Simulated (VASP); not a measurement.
# HfF5 (P6/mmm) in VASP: further runs, part 2 of 3

VASP 6.6.1. The steps go on from the part before.

## 3. Single point, PBE

This run uses another cell than the first one, of 14.87 Å³/atom.

File INCAR:

```
SYSTEM = HfF5
  ALGO = Normal
  EDIFF = 1E-6
  ENCUT = 520
  GGA = PE
  ISIF = 2
  ISMEAR = 0
  LASPH = .True.
  LCHARG = .True.
  LELF = .True.
  LREAL = .False.
  LVHAR = .True.
  LWAVE = .False.
  NBANDS = 32
  NELM = 60
  PREC = Accurate
  SIGMA = 0.1
```

File KPOINTS:

```
k-points
0
Gamma
  6 6 4
  0 0 0
```

File POSCAR:

```
HfF5
1.0
    5.0971220800      0.0000000000      0.0000000000
   -2.5485610400      4.4142372000      0.0000000000
    0.0000000000      0.0000000000      3.9665350900
Hf F
1 5
Direct
    0.0000000000      0.0000000000      0.0000000000
    0.3333333300      0.6666666700      0.0000000000
    0.6666666700      0.3333333300      0.0000000000
    0.5000000000      0.0000000000      0.5000000000
    0.5000000000      0.5000000000      0.5000000000
    0.0000000000      0.5000000000      0.5000000000
```

Potentials or basis: VASP PAW PBE potentials, release 64 (Hf_pv, F).

Launch:

```
> cat potpaw_PBE.64/Hf_pv/POTCAR potpaw_PBE.64/F/POTCAR > POTCAR
> mpirun -np 1 vasp_std > vasp.out
```

OUTCAR:

```text
SYSTEM = HfF5
   EDIFF = 1E-6
   ENCUT = 520
   GGA = PE
   ISIF = 2
   ISMEAR = 0
   LASPH = .True.
   LREAL = .False.
   NELM = 60
   PREC = Accurate

 ion  position               nearest neighbor table
   1  0.000  0.000  0.000-
   2  0.333  0.667  0.000-
   3  0.667  0.333  0.000-
   4  0.500  0.000  0.500-
   5  0.500  0.500  0.500-
   6  0.000  0.500  0.500-

  LATTYP: Found a hexagonal cell.
 ALAT       =     5.0971220800
 C/A-ratio  =     0.7781911101

  Lattice vectors:

 A1 = (   5.0971220800,   0.0000000000,   0.0000000000)
 A2 = (  -2.5485610400,   4.4142372000,   0.0000000000)
 A3 = (   0.0000000000,   0.0000000000,   3.9665350900)

Analysis of symmetry for initial positions (statically):
=====================================================================
 Subroutine PRICEL returns:
 Original cell was already a primitive cell.

 Routine SETGRP: Setting up the symmetry group for a
 hexagonal supercell.

 Subroutine GETGRP returns: Found 24 space group operations
 (whereof 24 operations were pure point group operations)
 out of a pool of 24 trial point group operations.

The static configuration has the point symmetry D_6h.

Analysis of symmetry for dynamics (positions and initial velocities):
=====================================================================
 Subroutine PRICEL returns:
 Original cell was already a primitive cell.

 Routine SETGRP: Setting up the symmetry group for a
 hexagonal supercell.

 Subroutine GETGRP returns: Found 24 space group operations
 (whereof 24 operations were pure point group operations)
 out of a pool of 24 trial point group operations.

The dynamic configuration has the point symmetry D_6h.
[... 119 lines left out ...]
   EFERMI_NEDOS =   21; number of points for ismear=-14 and -15
   IALGO  =     38    algorithm
   IMIX   =      4    mixing-type and parameters
     AMIX     =   0.40;   BMIX     =  1.00
     AMIX_MAG =   1.60;   BMIX_MAG =  1.00
  volume/ion in A,a.u.               =      14.87       100.38
  Fermi-wavevector in a.u.,A,eV,Ry     =   1.303012  2.462335 23.100511  1.697840
  Thomas-Fermi vector in A             =   2.434042
   LORBIT       =      0    0 simple, 1 ext, 2 COOP (PROOUT), +10 PAW based schemes
   GGA     = PE    functional components
   LHFCALC =     F    Hartree Fock is set to
   AEXX    =    0.0000 exact exchange contribution
   IVDW    =     0    specifies the selected vdW correction
   LEPSILON=     F    determine dielectric tensor
   LRPA    =     F    only Hartree local field effects (RPA)
 non-spin polarized calculation
 Gauss-broadening in eV      SIGMA  =   0.10
  energy-cutoff  :      520.00
  volume of cell :       89.25
 maximum number of plane-waves:      2438
 NGX is ok and might be reduce to    40

 number of electron      44.9999967 magnetization

 Free energy of the ion-electron system (eV)
  ---------------------------------------------------
  ext. energy  EPLUGINS =         0.00000000
  ---------------------------------------------------
  free energy    TOTEN  =       -22.37000563 eV

  energy without entropy =      -22.28982994  energy(sigma->0) =      -22.32991778

 E-fermi :  -0.7263     XC(G=0):  -9.4787

 val. band max:       -0.7275677458   @ k =   0.1667   0.0000   0.2500
 cond. band min:      -0.7252010049   @ k =   0.3333  -0.0000   0.2500
 fundamental gap:      0.0023667408
 Fermi energy:        -0.7262681931

 k-point     1 :       0.0000    0.0000    0.0000
  band No.  band energies     occupation
      1     -34.9453      2.00000
      2     -34.9453      2.00000
      3     -34.9345      2.00000
      4     -21.8378      2.00000
      5     -21.0142      2.00000
      6     -20.5365      2.00000
[... 724 lines left out ...]
     31       7.7923      0.00000
     32       8.7265      0.00000

------------------------ aborting loop because EDIFF is reached ----------------------------------------

  FORCE on cell =-STRESS in cart. coord.  units (eV):
  Direction    XX          YY          ZZ          XY          YZ          ZX
  --------------------------------------------------------------------------------------
  -------------------------------------------------------------------------------------
  Total      -16.8479514    -16.8479514      0.0387929      0.0000000     -0.0000000      0.0000000
  in kB     -302.4584216   -302.4584206      0.6964191      0.0000000     -0.0000000      0.0000000
  external PRESSURE =    -201.4068077 kB  Pullay stress =       0.0000000 kB

 VOLUME and BASIS-vectors are now :
 -----------------------------------------------------------------------------
  energy-cutoff  :      520.00
  volume of cell :       89.25
      direct lattice vectors                 reciprocal lattice vectors
     5.097122080  0.000000000  0.000000000     0.196189141  0.113269853  0.000000000
    -2.548561040  4.414237200  0.000000000     0.000000000  0.226539707  0.000000000
     0.000000000  0.000000000  3.966535090     0.000000000  0.000000000  0.252109203

 POSITION                                       TOTAL-FORCE (eV/Angst)
 -----------------------------------------------------------------------------------
      0.00000      0.00000      0.00000         0.000000      0.000000      0.000000
     -0.00000      2.94282      0.00000        -0.000000      0.000000      0.000000
      2.54856      1.47141      0.00000         0.000000      0.000000      0.000000
      2.54856      0.00000      1.98327         0.000000      0.000000      0.000000
      1.27428      2.20712      1.98327         0.000000      0.000000      0.000000
     -1.27428      2.20712      1.98327         0.000000      0.000000      0.000000
 -----------------------------------------------------------------------------------
    total drift:                                0.000000     -0.000000     -0.000000

  FREE ENERGIE OF THE ION-ELECTRON SYSTEM (eV)
  ---------------------------------------------------
  free  energy   TOTEN  =       -22.3700056250 eV

  energy  without entropy=      -22.2898299415  energy(sigma->0) =      -22.32991778
```

OSZICAR:

```text
N       E                     dE             d eps       ncg     rms          rms(c)
DAV:   1     0.264634983009E+03    0.26463E+03   -0.25127E+04  1344   0.133E+03
DAV:   2    -0.213170094196E+02   -0.28595E+03   -0.27184E+03  1808   0.325E+02
DAV:   3    -0.362665594072E+02   -0.14950E+02   -0.14757E+02  1456   0.686E+01
[... 14 lines left out ...]
DAV:  18    -0.223701101491E+02    0.59750E-04   -0.33746E-04  1344   0.100E-01    0.996E-02
DAV:  19    -0.223700142225E+02    0.95927E-04   -0.45147E-04  1520   0.492E-02    0.409E-02
DAV:  20    -0.223700107448E+02    0.34777E-05   -0.81198E-06  1456   0.156E-02    0.235E-02
DAV:  21    -0.223700064296E+02    0.43152E-05   -0.24952E-06  1032   0.688E-03    0.115E-02
DAV:  22    -0.223700056250E+02    0.80462E-06   -0.33962E-07   704   0.340E-03
   1 F= -.22370006E+02 E0= -.22329918E+02  d E =-.801757E-01
```

Run time: 40 s. Hardware: 1 thread of Intel Xeon 6975P-C (Granite Rapids), shared host; peak memory 0.23 GiB.

Results:

| Property | Result |
| --- | --- |
| Free energy | -22.3700 eV |
| Pressure | -20.1 GPa |
| Band gap on the k mesh | zero (an odd number of electrons rules out a gap without spin polarisation) |

Caveat: the k points lie up to 0.40 Å⁻¹ apart, too coarse for converged energies and pressures of a metal; spin-orbit coupling is left out, which moves the levels of the heavy elements; an odd number of electrons without spin polarisation forces a metal; a magnetic or distorted state may lie lower.

## 4. Single point, PBE

File INCAR:

```
  ALGO = Normal
  EDIFF = 1E-6
  ENCUT = 520
  GGA = PE
  ISIF = 2
  ISMEAR = 0
  LASPH = T
  LCHARG = F
  LREAL = F
  LWAVE = F
  NBANDS = 32
  NELM = 60
  PREC = Accurate
  SIGMA = 0.1
```

File KPOINTS:

```
k-points
0
Gamma
  12 12 10
```

File POSCAR:

```
HfF5
1.0
    4.0557266513      0.0000000000      0.0000000000
   -2.0278633256      3.5123623108      0.0000000000
    0.0000000000      0.0000000000      4.3438710293
Hf F
1 5
Direct
    0.0000000000      0.0000000000      0.0000000000
    0.3333333333      0.6666666667      0.0000000000
    0.6666666667      0.3333333333      0.0000000000
    0.5000000000      0.0000000000      0.5000000000
    0.5000000000      0.5000000000      0.5000000000
    0.0000000000      0.5000000000      0.5000000000
```

Potentials or basis: VASP PAW PBE potentials, release 64 (Hf_pv, F).

Launch:

```
> cat potpaw_PBE.64/Hf_pv/POTCAR potpaw_PBE.64/F/POTCAR > POTCAR
> mpirun -np 1 vasp_std > vasp.out
```

OUTCAR:

```text
EDIFF = 1E-6
   ENCUT = 520
   GGA = PE
   ISIF = 2
   ISMEAR = 0
   LASPH = T
   LREAL = F
   NELM = 60
   PREC = Accurate

 ion  position               nearest neighbor table
   1  0.000  0.000  0.000-   2 2.34   3 2.34   2 2.34   3 2.34   3 2.34   2 2.34
   2  0.333  0.667  0.000-   1 2.34   1 2.34   1 2.34
   3  0.667  0.333  0.000-   1 2.34   1 2.34   1 2.34
   4  0.500  0.000  0.500-
   5  0.500  0.500  0.500-
[... 1047 lines left out ...]
  --------------------------------------------------------------------------------------
  -------------------------------------------------------------------------------------
  Total       -0.8011227     -0.8011227     -0.1819062     -0.0000000      0.0000000      0.0000000
  in kB      -20.7426735    -20.7426735     -4.7099151     -0.0000000      0.0000000      0.0000000
  external PRESSURE =     -15.3984207 kB  Pullay stress =       0.0000000 kB

 VOLUME and BASIS-vectors are now :
 -----------------------------------------------------------------------------
  energy-cutoff  :      520.00
  volume of cell :       61.88
      direct lattice vectors                 reciprocal lattice vectors
     4.055726651  0.000000000  0.000000000     0.246564940  0.142354335  0.000000000
    -2.027863326  3.512362311  0.000000000     0.000000000  0.284708669  0.000000000
     0.000000000  0.000000000  4.343871029     0.000000000  0.000000000  0.230209413

 POSITION                                       TOTAL-FORCE (eV/Angst)
 -----------------------------------------------------------------------------------
      0.00000      0.00000      0.00000         0.000000      0.000000      0.000000
     -0.00000      2.34157      0.00000         0.000000      0.000000      0.000000
      2.02786      1.17079      0.00000        -0.000000     -0.000000      0.000000
      2.02786      0.00000      2.17194        -0.000000      0.000000      0.000000
      1.01393      1.75618      2.17194         0.000000      0.000000      0.000000
     -1.01393      1.75618      2.17194        -0.000000      0.000000      0.000000
 -----------------------------------------------------------------------------------
    total drift:                               -0.000000      0.000000      0.000000

  FREE ENERGIE OF THE ION-ELECTRON SYSTEM (eV)
  ---------------------------------------------------
  free  energy   TOTEN  =       -28.5983867386 eV

  energy  without entropy=      -28.5751406693  energy(sigma->0) =      -28.58676370
```

stdout:

```text
POSCAR found type information on POSCAR HfF
 POSCAR found :  2 types and       6 ions
 scaLAPACK will be used
 LDA part: xc-table for (Slater+PW92), standard interpolation
 POSCAR, INCAR and KPOINTS ok, starting setup
 FFT: planning ... GRIDC
 FFT: planning ... GRID_SOFT
 FFT: planning ... GRID
 WAVECAR not read
 entering main loop
```

It took 2 min on 1 thread of Intel Xeon 6975P-C (Granite Rapids), shared host; peak memory 0.3 GiB.

What came out:

```
Free energy            : -28.5984 eV
Pressure               : -1.5 GPa
Band gap on the k mesh : zero (an odd number of electrons rules out a gap without spin polarisation)
```

Levels at points of the mesh, in eV from the Fermi level:
```
           k point  band 20  band 21  band 22  band 23  band 24  band 25
(0.00, 0.00, 0.00)    -2.80    -0.71    -0.62     0.26     0.26     0.29
(0.50, 0.00, 0.00)    -2.73    -2.73    -2.67     0.09     0.59     0.69
(0.00, 0.00, 0.50)    -2.42    -0.71     0.19     0.19     0.89     1.01
(0.50, 0.00, 0.50)    -2.73    -2.68    -2.47     0.10     0.74     0.80
```

Caveat: spin-orbit coupling is left out, which moves the levels of the heavy elements; an odd number of electrons without spin polarisation forces a metal; a magnetic or distorted state may lie lower.

## 5. Relaxation of cell and atoms, PBE

This run uses another cell than the first one, of 14.87 Å³/atom.

File INCAR:

```
SYSTEM = HfF5
  PREC = Accurate
  ENCUT = 600
  EDIFF = 1E-7
  ISMEAR = 0
  SIGMA = 0.1
  LREAL = .False.
  LASPH = .True.
  NELM = 100
  ALGO = Normal
  ISIF = 3
  LWAVE = .False.
  LCHARG = .False.
  GGA = PE
  IBRION = 2
  NSW = 90
  EDIFFG = -0.04
```

File KPOINTS:

```
Automatic mesh
0
Gamma
  6 6 4
  0 0 0
```

File POSCAR:

```
HfF5
1.0
    5.0971220800      0.0000000000      0.0000000000
   -2.5485610400      4.4142372000      0.0000000000
    0.0000000000      0.0000000000      3.9665350900
Hf F
1 5
Direct
    0.0000000000      0.0000000000      0.0000000000
    0.3333333300      0.6666666700      0.0000000000
    0.6666666700      0.3333333300      0.0000000000
    0.5000000000      0.0000000000      0.5000000000
    0.5000000000      0.5000000000      0.5000000000
    0.0000000000      0.5000000000      0.5000000000
```

Potentials or basis: VASP PAW PBE potentials, release 64 (Hf_pv, F).

Launch:

```
> cat potpaw_PBE.64/Hf_pv/POTCAR potpaw_PBE.64/F/POTCAR > POTCAR
> mpirun -np 1 vasp_std > vasp.out
```

OUTCAR:

```text
SYSTEM = HfF5
   PREC = Accurate
   ENCUT = 600
   EDIFF = 1E-7
   ISMEAR = 0
   LREAL = .False.
   LASPH = .True.
   NELM = 100
   ISIF = 3
   GGA = PE
   IBRION = 2
   NSW = 90
   EDIFFG = -0.04

 ion  position               nearest neighbor table
   1  0.000  0.000  0.000-
   2  0.333  0.667  0.000-
   3  0.667  0.333  0.000-
   4  0.500  0.000  0.500-
   5  0.500  0.500  0.500-
   6  0.000  0.500  0.500-

  LATTYP: Found a hexagonal cell.
 ALAT       =     5.0971220800
 C/A-ratio  =     0.7781911101

  Lattice vectors:

 A1 = (   5.0971220800,   0.0000000000,   0.0000000000)
 A2 = (  -2.5485610400,   4.4142372000,   0.0000000000)
 A3 = (   0.0000000000,   0.0000000000,   3.9665350900)

Analysis of symmetry for initial positions (statically):
=====================================================================
 Subroutine PRICEL returns:
 Original cell was already a primitive cell.

 Routine SETGRP: Setting up the symmetry group for a
 hexagonal supercell.

 Subroutine GETGRP returns: Found 24 space group operations
 (whereof 24 operations were pure point group operations)
 out of a pool of 24 trial point group operations.

The static configuration has the point symmetry D_6h.

Analysis of symmetry for dynamics (positions and initial velocities):
=====================================================================
[... 145 lines left out ...]
 conjugate gradient relaxation of ions
 non-spin polarized calculation
 Gauss-broadening in eV      SIGMA  =   0.10
  energy-cutoff  :      600.00
  volume of cell :       89.25
 maximum number of plane-waves:      3018
 NGX is ok and might be reduce to    42

--------------------------------------- Ionic step        1  -------------------------------------------

 number of electron      44.9999957 magnetization

 Free energy of the ion-electron system (eV)
  ---------------------------------------------------
  ext. energy  EPLUGINS =         0.00000000
  ---------------------------------------------------
  free energy    TOTEN  =       -22.37452481 eV

  energy without entropy =      -22.29438348  energy(sigma->0) =      -22.33445415

 E-fermi :  -0.7285     XC(G=0):  -9.4781

 val. band max:       -0.7299165050   @ k =   0.1667   0.0000   0.2500
 cond. band min:      -0.7274431330   @ k =   0.3333  -0.0000   0.2500
 fundamental gap:      0.0024733720
 Fermi energy:        -0.7284551549
[... 2018 lines left out ...]
     26       6.1609      0.00000
     27       6.1609      0.00000

[... ionic steps 4 to 9 ...]

--------------------------------------- Ionic step       10  -------------------------------------------

 number of electron      44.9999997 magnetization

------------------------ aborting loop because EDIFF is reached ----------------------------------------
[... 75 lines left out ...]
--------------------------------------- Ionic step       12  -------------------------------------------

 number of electron      44.9999998 magnetization

 Free energy of the ion-electron system (eV)
  ---------------------------------------------------
  ext. energy  EPLUGINS =         0.00000000
  ---------------------------------------------------
  free energy    TOTEN  =       -28.68754861 eV

  energy without entropy =      -28.67658086  energy(sigma->0) =      -28.68206474

 E-fermi :   3.9891     XC(G=0): -11.2941

 val. band max:        3.9389250919   @ k =   0.1667   0.1667   0.2500
 cond. band min:       3.9894889737   @ k =   0.1667   0.1667   0.0000
 fundamental gap:      0.0505638818
 Fermi energy:         3.9890712468
[... 661 lines left out ...]
  FREE ENERGIE OF THE ION-ELECTRON SYSTEM (eV)
  ---------------------------------------------------
  free  energy   TOTEN  =       -28.6875486113 eV

  energy  without entropy=      -28.6765808601  energy(sigma->0) =      -28.68206474

 reached required accuracy - stopping structural energy minimisation
```

CONTCAR:

```text
HfF5
   1.00000000000000
     4.0411965085219883    0.0000000000000000   -0.0000000000000000
    -2.0205982542609942    3.4997788353362154    0.0000000000000000
     0.0000000000000000    0.0000000000000000    4.3291129919072988
  Hf              F
     1     5
Direct
     0.0000000000000000    0.0000000000000000    0.0000000000000000
     0.3333333300000021    0.6666666699999979    0.0000000000000000
     0.6666666699999979    0.3333333300000021    1.0000000000000000
     0.5000000000000000    0.0000000000000000    0.5000000000000000
     0.5000000000000000    0.5000000000000000    0.5000000000000000
     0.0000000000000000    0.5000000000000000    0.5000000000000000

  0.00000000E+00  0.00000000E+00  0.00000000E+00
  0.00000000E+00  0.00000000E+00  0.00000000E+00
  0.00000000E+00  0.00000000E+00  0.00000000E+00
  0.00000000E+00  0.00000000E+00  0.00000000E+00
  0.00000000E+00  0.00000000E+00  0.00000000E+00
  0.00000000E+00  0.00000000E+00  0.00000000E+00
```

It took 8.9 min on 1 thread of Intel Xeon 6975P-C (Granite Rapids), shared host; peak memory 0.28 GiB.

Results:

* Free energy: -28.6875 eV
* Relaxed volume: 10.20 Å³/atom
* Relaxed cell: a = 4.041 Å, b = 4.041 Å, c = 4.329 Å, α = 90.00°, β = 90.00°, γ = 120.00°
* Space group after relaxing (to 0.1 Å): P6/mmm (No. 191)
* Pressure after relaxing: 0.0 GPa
* Band gap on the k mesh: zero (an odd number of electrons rules out a gap without spin polarisation)

Final structure:
```
CELL_PARAMETERS angstrom
4.04120 0.00000 0.00000
-2.02060 3.49978 0.00000
0.00000 0.00000 4.32911
ATOMIC_POSITIONS crystal
Hf 0.00000 0.00000 0.00000
F 0.33333 0.66667 0.00000
F 0.66667 0.33333 0.00000
F 0.50000 0.00000 0.50000
F 0.50000 0.50000 0.50000
F 0.00000 0.50000 0.50000
```

Levels at points of the mesh, in eV from the Fermi level:
| k point | band 20 | band 21 | band 22 | band 23 | band 24 | band 25 |
| --- | --- | --- | --- | --- | --- | --- |
| (0.00, 0.00, 0.00) | -2.82 | -0.70 | -0.63 | 0.26 | 0.26 | 0.32 |
| (0.50, 0.00, 0.00) | -2.75 | -2.75 | -2.68 | 0.12 | 0.60 | 0.70 |
| (0.00, 0.00, 0.50) | -2.44 | -0.70 | 0.22 | 0.22 | 0.91 | 1.02 |
| (0.50, 0.00, 0.50) | -2.75 | -2.69 | -2.48 | 0.13 | 0.75 | 0.82 |

Caveat: the k points lie up to 0.36 Å⁻¹ apart in the final cell, too coarse for converged energies and pressures of a metal; the volume moved by over 15 % at a fixed basis, so the end points are rough; spin-orbit coupling is left out, which moves the levels of the heavy elements; an odd number of electrons without spin polarisation forces a metal; a magnetic or distorted state may lie lower.

(Part 2 of 3 ends here.)

The gap in the log of VASP goes by the Fermi energy; the results here count the filled bands.